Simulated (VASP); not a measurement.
# SnH2: single point with PBE

Crystal: SnH2.

```
CELL_PARAMETERS angstrom
0.00000 2.67287 2.67287
2.67287 0.00000 2.67287
2.67287 2.67287 0.00000
ATOMIC_POSITIONS crystal
Sn 0.00000 0.00000 0.00000
H 0.75000 0.75000 0.75000
H 0.25000 0.25000 0.25000
```

```json
{
 "Program": "VASP 6.6.1",
 "Task": "single point",
 "Functional": "PBE",
 "Potentials or basis": "VASP PAW PBE potentials, release 64 (Sn_d, H)",
 "Cutoff": "520 eV",
 "k mesh": "8 × 8 × 8",
 "Occupations": "gaussian, width 0.1 eV",
 "Spin": "no spin polarisation"
}
```

```
Pressure               : 0.0 GPa
Band gap on the k mesh : zero (band 8 reaches 10.33 eV, above the bottom of band 9 at 5.00 eV)
```

Levels at points of the mesh, in eV from the Fermi level:
```
           k point  band 5  band 6  band 7  band 8  band 9  band 10  band 11  band 12
(0.00, 0.00, 0.00)  -21.93  -11.57   -1.08    4.34    4.34     4.34     4.85     7.84
(0.50, 0.00, 0.00)  -21.90   -8.40   -6.65    0.36    2.82     2.82     3.81     7.54
(0.50, 0.50, 0.00)  -21.89   -6.79   -6.26   -2.72    0.31     0.31     3.78     9.37
```

Wall time 20 s on 1 thread of Intel Xeon 8259CL, on a shared host, peak memory 0.16 GiB.

Caveat: spin-orbit coupling is left out, which moves the levels of the heavy elements.
